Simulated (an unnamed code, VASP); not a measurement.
One calculation of Zn3H14O3, two programs

```xyz
20
Lattice="12.2000 0.0000 0.0000 0.0000 13.3000 0.0000 0.0000 0.0000 14.4000" Properties=species:S:1:pos:R:3 pbc="T T T"
Zn    5.0657    6.4040    5.6926
Zn    7.3490    5.8444    8.4023
Zn    5.7177    8.6841    8.3939
O     6.9944    5.7381    5.2490
O     5.4218    8.4106    5.2463
O     5.5451    6.6955    7.6039
H     3.8917    5.7085    5.0163
H     6.9944    5.3575    9.8085
H     6.6150    3.5352    7.7876
H     8.3542    6.1623    7.2353
H     5.1372    8.6269    9.8083
H     3.3437    9.2457    7.8129
H     6.4809    9.3950    7.2161
H     6.7032    3.6478    7.0368
H     7.6234    5.9391    6.0232
H     7.4571    5.9445    4.4211
H     3.4763    9.2547    7.0603
H     5.9112    8.8628    6.0156
H     5.8195    8.7136    4.4144
H     4.8683    6.3055    8.1857
```

Alike in both runs: functional PBEsol; k mesh 1 × 1 × 1; occupations gaussian, width 0.05 eV; no spin polarisation.

The unnamed code relaxed the structure, and its values are those at the end. VASP's run is a single point on that final structure, the one shown.

|  | VASP | unnamed code |
| --- | --- | --- |
| version | VASP 6.6.1 | unnamed code |
| potentials or method | VASP PAW PBE potentials, release 64 (Zn, O_h, H_h) | scalar-relativistic, plane waves, PAW |
| plane-wave cutoff (eV) | 1000 | 420 |
| valence electrons in the cell | 68 | 68 |

|  | VASP | unnamed code | unnamed code less VASP |
| --- | --- | --- | --- |
| gap on the k mesh at the Fermi level (eV) | 4.86 | 4.86 | +0.004 |
| rms of the force components (eV/Å) | 0.017 | 0.009 | -0.0082 |

VASP's potentials were made for PBE, not for PBEsol. The unnamed code's warnings: xc potential rough in thin density.

How long it took:

- unnamed code: 52 s of wall time on 4 threads of an Intel Xeon 6975P-C (Granite Rapids), started by `dft run input.yaml --threads 4 --pin off --max-ram 11264MiB --backend cpu --events-out ev --progress --plain --runs-dir out`.

Each run was timed once on a host shared with other jobs, which can slow it. The unnamed code's time covers its whole relaxation, of 22 steps. The unnamed code was a development build.
